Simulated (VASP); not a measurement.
**ZnBrF: single point with PBE**

Slab: ZnBrF, a slab with vacuum.

```
Zn F Br
1.0
     3.47919    0.00000    0.00000
    -1.73959    3.01307    0.00000
     0.00000    0.00000   28.59391
Zn F Br
1 1 1
Direct
  0.00000 0.00000 0.32276
  0.33333 0.66667 0.35274
  0.66667 0.33333 0.26876
```

```yaml
Program: VASP 6.6.1
Task: single point
Functional: PBE
Potentials_or_basis: VASP PAW PBE potentials, release 64 (Zn, F, Br)
Cutoff: 520 eV
k_mesh: 12 × 12 × 1
Occupations: fermi-dirac, width 0.02 eV
Spin: no spin polarisation
```

The largest force is 0.278 eV/Å. The band gap on the k mesh is 2.37 eV, direct.

Forces in eV/Å, atoms in the order of the input:
```
Zn   0.000  0.000  0.018
F    0.000  0.000  0.260
Br   0.000  0.000 -0.278
```

Levels at points of the mesh, in eV from the valence-band top:
```csv
k point,band 10,band 11,band 12,band 13,band 14,band 15,band 16,band 17
"(0.00, 0.00, 0.00)",-3.12,-2.49,0.00,0.00,2.37,5.58,6.21,6.46
"(0.50, 0.00, 0.00)",-3.80,-3.06,-1.47,-0.75,3.75,6.53,7.66,8.60
```

Wall time 120 s on 1 thread of AMD EPYC 9R45 96-Core Processor (Zen 5), on a shared host, peak memory 0.43 GiB.
